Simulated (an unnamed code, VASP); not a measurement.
SrP10: VASP beside the unnamed code

```
Sr P
1.0
     0.00000    5.02872    5.02872
     5.02872    0.00000    5.02872
     5.02872    5.02872    0.00000
Sr P
1 10
Direct
  0.50000 0.50000 0.50000
  0.25000 0.25000 0.25000
  0.88366 0.88366 0.88366
  0.88366 0.88366 0.34901
  0.88366 0.34901 0.88366
  0.34901 0.88366 0.88366
  0.65099 0.11634 0.11634
  0.11634 0.11634 0.65099
  0.11634 0.65099 0.11634
  0.11634 0.11634 0.11634
  0.75000 0.75000 0.75000
```

Alike in both runs: functional PBE; k mesh 4 × 4 × 4; occupations gaussian, width 0.1 eV; no spin polarisation.

The unnamed code relaxed the structure, and its values are those at the end. VASP's run is a single point on that final structure, the one shown.

|  | VASP | unnamed code |
| --- | --- | --- |
| version | VASP 6.6.1 | unnamed code |
| potentials or method | VASP PAW PBE potentials, release 64 (Sr_sv, P), cutoff 520 eV | scalar-relativistic, plane waves, PAW |
| valence electrons in the cell | 60 | 60 |

```csv
,VASP,unnamed code,unnamed code less VASP
gap on the k mesh at the Fermi level (eV),none,none,-
pressure (GPa),0.1,0.3,+0.13
rms of the force components (eV/Å),0.014,0.005,-0.0093
```

A gap of «none» marks a metal or a gap that the smearing closes.

Time and hardware:

- unnamed code: 86 s of wall time on 1 thread of an Intel Xeon at 2.5 GHz (Skylake/Cascade Lake), started by `dft run input.yaml --threads 1 --pin off --max-ram 2560MiB --backend cpu --events-out ev --progress --plain --runs-dir out`.

Each run was timed once on a host shared with other jobs, which can slow it. The unnamed code's time covers its whole relaxation, of 6 steps. The unnamed code was a development build. These times show the scale of the cost.
